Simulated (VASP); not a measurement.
# WS2 (P6_3/mmc) in VASP: relaxation of shape and atoms at fixed volume with PBE+D3(BJ)

Aim: the relaxation of shape and atoms at fixed volume of WS2 with PBE+D3(BJ).

Everything below comes from runs of VASP 6.6.1. Logs are shortened: lines on timing, memory, paths and dates and some standing lists are left out, and cuts for length are marked.

**1. The cell of the first run**

The structure is hexagonal, space group P6_3/mmc (No. 194). The conventional cell has a = 3.203 Å, b = 3.203 Å, c = 12.834 Å, α = 90.00°, β = 90.00°, γ = 120.00°. Within 3.3 Å of W (site symmetry -6m2) lie 6 S at 2.44 Å and 6 W at 3.20 Å. Within 3.3 Å of S (site symmetry 3m) lie 3 W at 2.44 Å and 7 S at 3.18 to 3.20 Å.

**2. Relaxation of shape and atoms at fixed volume, PBE+D3(BJ) (19.01 Å³/atom)**

Contents of INCAR:

```
SYSTEM = WS2
PREC     = Accurate       ! precision mode
ENCUT    = 500            ! plane-wave cutoff, eV
EDIFF    = 1E-7           ! SCF threshold, eV
ISMEAR   = 0              ! smearing method
SIGMA    = 0.02           ! smearing width, eV
LREAL    = .False.        ! projectors in reciprocal space
LASPH    = .True.         ! aspherical terms in the spheres
NELM     = 120            ! most SCF steps
ALGO     = Normal         ! electronic algorithm
ISIF     = 4              ! what is computed and relaxed
LWAVE    = .False.        ! write WAVECAR
LCHARG   = .False.        ! write CHGCAR
GGA      = PE             ! functional
IVDW     = 12             ! dispersion correction
IBRION   = 2              ! ionic algorithm
NSW      = 50             ! ionic steps
EDIFFG   = -0.01          ! ionic threshold
GGA_COMPAT= .False.      
NELMIN   = 4
```

Contents of KPOINTS:

```
Automatic mesh
0
Gamma
  12 12 4
  0 0 0
```

Contents of POSCAR:

```
WS2
1.0
    3.2033191762      0.0000000000      0.0000000000
   -1.6016595881      2.7741557830      0.0000000000
    0.0000000000      0.0000000000     12.8344308880
W S
2 4
Direct
    0.3333333333      0.6666666667      0.2500000000
    0.6666666667      0.3333333333      0.7500000000
    0.3333333333      0.6666666667      0.6263041631
    0.6666666667      0.3333333333      0.1263041631
    0.3333333333      0.6666666667      0.8736958369
    0.6666666667      0.3333333333      0.3736958369
```

Potentials or basis: VASP PAW PBE potentials, release 64 (W_sv, S).

On the command line:

```
> cat potpaw_PBE.64/W_sv/POTCAR potpaw_PBE.64/S/POTCAR > POTCAR
> mpirun -np 1 vasp_std > vasp.out
```

OUTCAR:

```text
SYSTEM = WS2
   PREC = Accurate
   ENCUT = 500
   EDIFF = 1E-7
   ISMEAR = 0
   LREAL = .False.
   LASPH = .True.
   NELM = 120
   ISIF = 4
   GGA = PE
   IVDW = 12
   IBRION = 2
   NSW = 50
   EDIFFG = -0.01
   NELMIN = 4
 IVDW          = 12

 ion  position               nearest neighbor table
   1  0.333  0.667  0.250-   4 2.44   6 2.44   4 2.44   6 2.44   4 2.44   6 2.44
   2  0.667  0.333  0.750-   3 2.44   5 2.44   3 2.44   5 2.44   3 2.44   5 2.44
   3  0.333  0.667  0.626-   2 2.44   2 2.44   2 2.44
   4  0.667  0.333  0.126-   1 2.44   1 2.44   1 2.44
   5  0.333  0.667  0.874-   2 2.44   2 2.44   2 2.44
   6  0.667  0.333  0.374-   1 2.44   1 2.44   1 2.44

  LATTYP: Found a hexagonal cell.
 ALAT       =     3.2033191762
 C/A-ratio  =     4.0066038325

  Lattice vectors:

 A1 = (   3.2033191762,   0.0000000000,   0.0000000000)
 A2 = (  -1.6016595881,   2.7741557830,   0.0000000000)
 A3 = (   0.0000000000,   0.0000000000,  12.8344308880)

Analysis of symmetry for initial positions (statically):
=====================================================================
 Subroutine PRICEL returns:
 Original cell was already a primitive cell.

 Routine SETGRP: Setting up the symmetry group for a
 hexagonal supercell.

 Subroutine GETGRP returns: Found 24 space group operations
 (whereof 12 operations were pure point group operations)
 out of a pool of 24 trial point group operations.

The static configuration has the point symmetry D_3d.
 The point group associated with its full space group is D_6h.

Analysis of symmetry for dynamics (positions and initial velocities):
=====================================================================
 Subroutine PRICEL returns:
 Original cell was already a primitive cell.

 Routine SETGRP: Setting up the symmetry group for a
 hexagonal supercell.

 Subroutine GETGRP returns: Found 24 space group operations
 (whereof 12 operations were pure point group operations)
 out of a pool of 24 trial point group operations.

The dynamic configuration has the point symmetry D_3d.
 The point group associated with its full space group is D_6h.

 Subroutine INISYM returns: Found 24 space group operations
 (whereof 12 operations are pure point group operations),
 and found     1 'primitive' translations

----------------------------------------------------------------------------------------

                                     Primitive cell

  volume of cell :     114.0533

  direct lattice vectors                    reciprocal lattice vectors
     3.203319176  0.000000000  0.000000000     0.312176198  0.180235012  0.000000000
    -1.601659588  2.774155783  0.000000000     0.000000000  0.360470023  0.000000000
     0.000000000  0.000000000 12.834430888     0.000000000  0.000000000  0.077915414

  length of vectors
     3.203319176  3.203319176 12.834430888     0.360470023  0.360470023  0.077915414

  position of ions in fractional coordinates (direct lattice)
     0.333333333  0.666666667  0.250000000
     0.666666667  0.333333333  0.750000000
     0.333333333  0.666666667  0.626304163
     0.666666667  0.333333333  0.126304163
     0.333333333  0.666666667  0.873695837
     0.666666667  0.333333333  0.373695837

  ion indices of the primitive-cell ions
   primitive index   ion index
                 1           1
                 2           2
                 3           3
                 4           4
                 5           5
                 6           6

----------------------------------------------------------------------------------------

 KPOINTS: Automatic mesh

Automatic generation of k-mesh.
 Grid dimensions read from file:
 generate k-points for:   12   12    4

 Generating k-lattice:

  Cartesian coordinates                     Fractional coordinates (reciprocal lattice)
     0.026014683  0.015019584  0.000000000     0.083333333  0.000000000  0.000000000
     0.000000000  0.030039169  0.000000000     0.000000000  0.083333333  0.000000000
     0.000000000  0.000000000  0.019478854     0.000000000  0.000000000  0.250000000

  Length of vectors
     0.030039169  0.030039169  0.019478854

  Shift w.r.t. Gamma in fractional coordinates (k-lattice)
     0.000000000  0.000000000  0.000000000

 Subroutine IBZKPT returns following result:
 ===========================================

 Found     57 irreducible k-points:

 Following reciprocal coordinates:
            Coordinates               Weight
  0.000000  0.000000  0.000000      1.000000
  0.083333 -0.000000  0.000000      6.000000
  0.166667  0.000000  0.000000      6.000000
  0.250000  0.000000  0.000000      6.000000
  0.333333 -0.000000  0.000000      6.000000
  0.416667 -0.000000  0.000000      6.000000
[... 16 lines left out ...]
  0.250000  0.000000  0.250000     12.000000
  0.333333 -0.000000  0.250000     12.000000
 [... further k-points ...]
   k-points           NKPTS =     57   k-points in BZ     NKDIM =     57   number of bands    NBANDS=     31
   number of dos      NEDOS =    301   number of ions     NIONS =      6
   total plane-waves  NPLWV =  55296
   dimension x,y,z NGX =    24 NGY =   24 NGZ =   96
   dimension x,y,z NGXF=    48 NGYF=   48 NGZF=  192
   ions per type =               2   4
   NGX,Y,Z   is equivalent  to a cutoff of  12.46, 12.46, 12.43 a.u.
   NGXF,Y,Z  is equivalent  to a cutoff of  24.91, 24.91, 24.87 a.u.
 SYSTEM =  WS2
   PREC   = accura    normal or accurate (medium, high low for compatibility)
   ISTART =      0    job   : 0-new  1-cont  2-samecut
   ICHARG =      2    charge: 1-file 2-atom 10-const
   ISPIN  =      1    spin polarized calculation?
   LNONCOLLINEAR =      F non collinear calculations
   LSORBIT =      F    spin-orbit coupling
   LASPH  =      T    aspherical Exc in radial PAW
   ENCUT  =  500.0 eV  36.75 Ry    6.06 a.u.   5.84  5.84 23.40*2*pi/ulx,y,z
   NELM   =    120;   NELMIN=  4; NELMDL= -5     # of ELM steps
   EDIFF  = 0.1E-06   stopping-criterion for ELM
   LREAL  =      F    real-space projection
   EDIFFG = -.1E-01   stopping-criterion for IOM
   NSW    =     50    number of steps for IOM
   IBRION =      2    ionic relax: 0-MD 1-quasi-New 2-CG
   NFREE  =      1    steps in history (QN), initial steepest desc. (CG)
   ISIF   =      4    stress and relaxation
   ISYM   =      2    0-nonsym 1-usesym 2-fastsym
   POTIM  = 0.5000    time-step for ionic-motion
   TEBEG  =    0.0;   TEEND  =   0.0 temperature during run
   PSTRESS=    0.0 pullay stress
   NELECT =      52.0000    total number of electrons
   NUPDOWN=      -1.0000    fix difference up-down
   EMIN   =  10.00;   EMAX   =-10.00  energy-range for DOS
   EFERMI =   0.00;   METHOD = LEGACY
   ISMEAR =     0;   SIGMA  =   0.02  broadening in eV -4-tet -1-fermi 0-gaus
   EFERMI_NEDOS =   21; number of points for ismear=-14 and -15
   IALGO  =     38    algorithm
   IMIX   =      4    mixing-type and parameters
     AMIX     =   0.40;   BMIX     =  1.00
     AMIX_MAG =   1.60;   BMIX_MAG =  1.00
  volume/ion in A,a.u.               =      19.01       128.28
  Fermi-wavevector in a.u.,A,eV,Ry     =   1.260008  2.381070 21.600892  1.587621
  Thomas-Fermi vector in A             =   2.393539
   LORBIT       =      0    0 simple, 1 ext, 2 COOP (PROOUT), +10 PAW based schemes
   GGA     = PE    functional components
   LHFCALC =     F    Hartree Fock is set to
   AEXX    =    0.0000 exact exchange contribution
   IVDW    =    12    specifies the selected vdW correction
   LEPSILON=     F    determine dielectric tensor
   LRPA    =     F    only Hartree local field effects (RPA)
 conjugate gradient relaxation of ions
 non-spin polarized calculation
 Gauss-broadening in eV      SIGMA  =   0.02
  energy-cutoff  :      500.00
  volume of cell :      114.05
 maximum number of plane-waves:      2922
 NGX is ok and might be reduce to    24
   NGX = 11   NGY = 11   NGZ = 47

--------------------------------------- Ionic step        1  -------------------------------------------

 number of electron      52.0000003 magnetization

 Free energy of the ion-electron system (eV)
  ---------------------------------------------------
  ext. energy  EPLUGINS =         0.00000000
  ---------------------------------------------------
  free energy    TOTEN  =       -47.29336265 eV

  energy without entropy =      -47.29336265  energy(sigma->0) =      -47.29336265

------------------------ aborting loop because EDIFF is reached ----------------------------------------

 Edisp (eV)   -2.38158

 E8    (eV) :    -1.0002

  FORCE on cell =-STRESS in cart. coord.  units (eV):
  Direction    XX          YY          ZZ          XY          YZ          ZX
  --------------------------------------------------------------------------------------
  -------------------------------------------------------------------------------------
  Total      -4.24714    -4.24714    -4.46622     0.00000     0.00000     0.00000
  in kB     -59.66217   -59.66217   -62.73985     0.00000     0.00000     0.00000
  external pressure =      -60.69 kB  Pullay stress =        0.00 kB
[... 245 lines left out ...]
  energy  without entropy=      -49.7111880112  energy(sigma->0) =      -49.71118801

--------------------------------------- Ionic step        7  -------------------------------------------

 number of electron      51.9999997 magnetization

 Free energy of the ion-electron system (eV)
  ---------------------------------------------------
  ext. energy  EPLUGINS =         0.00000000
  ---------------------------------------------------
  free energy    TOTEN  =       -47.32948497 eV

  energy without entropy =      -47.32948497  energy(sigma->0) =      -47.32948497

 E-fermi :   6.6884     XC(G=0): -10.4840

 val. band max:        6.4556518763   @ k =   0.0000   0.0000   0.0000
 cond. band min:       7.7130762143   @ k =   0.1667   0.1667   0.0000
 fundamental gap:      1.2574243380
 Fermi energy:         6.6884327251

 k-point     1 :       0.0000    0.0000    0.0000
  band No.  band energies     occupation
      1     -68.0154      2.00000
      2     -68.0153      2.00000
      3     -32.2520      2.00000
      4     -32.2520      2.00000
      5     -32.0976      2.00000
      6     -32.0976      2.00000
[... 805 lines left out ...]
     30       8.8123      0.00000
     31       9.5464      0.00000

 [... further k-points ...]

------------------------ aborting loop because EDIFF is reached ----------------------------------------

 Edisp (eV)   -2.38171

 E8    (eV) :    -1.0005

  FORCE on cell =-STRESS in cart. coord.  units (eV):
  Direction    XX          YY          ZZ          XY          YZ          ZX
  --------------------------------------------------------------------------------------
  -------------------------------------------------------------------------------------
  Total      -1.72200    -1.72200    -1.77038    -0.00000     0.00000     0.00000
  in kB     -24.18998   -24.18998   -24.86966    -0.00000     0.00000     0.00000
  external pressure =      -24.42 kB  Pullay stress =        0.00 kB
[... 21 lines left out ...]
  FREE ENERGIE OF THE ION-ELECTRON SYSTEM (eV)
  ---------------------------------------------------
  free  energy   TOTEN  =       -49.7111949667 eV

  energy  without entropy=      -49.7111949667  energy(sigma->0) =      -49.71119497

 reached required accuracy - stopping structural energy minimisation
```

It took 39 min on 1 thread of Intel Xeon 8259CL, shared host; peak memory 0.34 GiB.

Results:

```yaml
Free_energy: -49.7112 eV
Energy_gained_by_relaxing: 6.0 meV/atom
Ionic_steps: 7
Pressure_after_relaxing: -2.4 GPa
Largest_force_after_relaxing: 0.005 eV/Å
Band_gap_on_the_k_mesh: 1.26 eV (least direct gap 1.80 eV)
Dispersion_energy_per_atom: -0.397 eV
```

Forces in eV/Å, atoms in the order of the input:
```
W    0.000  0.000  0.000
W    0.000  0.000  0.000
S    0.000  0.000  0.005
S    0.000  0.000  0.005
S    0.000  0.000 -0.005
S    0.000  0.000 -0.005
```

The path:
| step | energy change (eV) | largest force (eV/Å) | pressure (GPa) | volume (Å³) |
| --- | --- | --- | --- | --- |
| 1 | 0.0000 | 0.4684 | -6.07 | 114.05 |
| 2 | -0.0212 | 0.0149 | -3.94 | 114.05 |
| 3 | -0.0212 | 0.0219 | -3.97 | 114.05 |
| 4 | -0.0326 | 0.0053 | -3.19 | 114.05 |
| 5 | -0.0362 | 0.0105 | -2.40 | 114.05 |
| 6 | -0.0362 | 0.0109 | -2.37 | 114.05 |
| 7 | -0.0363 | 0.0045 | -2.44 | 114.05 |

Final structure:
```xyz
6
Lattice="3.1777 0.0000 0.0000 -1.5888 2.7519 0.0000 0.0000 0.0000 13.0426" Properties=species:S:1:pos:R:3 pbc="T T T"
W     0.0000    1.8346    3.2606
W     1.5888    0.9173    9.7819
S     0.0000    1.8346    8.2091
S     1.5888    0.9173    1.6878
S     0.0000    1.8346   11.3547
S     1.5888    0.9173    4.8334
```

Levels at points of the mesh, in eV from the valence-band top:
```csv
k point,band 22,band 23,band 24,band 25,band 26,band 27,band 28,band 29,band 30,band 31
"(0.00, 0.00, 0.00)",-2.03,-2.03,-1.72,-0.90,0.00,2.44,2.44,2.45,2.45,2.54
"(0.50, 0.00, 0.00)",-2.58,-1.75,-1.66,-1.44,-1.35,2.42,2.44,2.77,2.95,3.34
"(0.00, 0.00, 0.50)",-2.04,-2.04,-2.04,-0.29,-0.29,2.44,2.44,2.44,2.44,2.59
"(0.50, 0.00, 0.50)",-2.64,-1.71,-1.71,-1.39,-1.39,2.43,2.43,2.87,2.87,3.58
```

Caveat: spin-orbit coupling is left out, which moves the levels of the heavy elements.
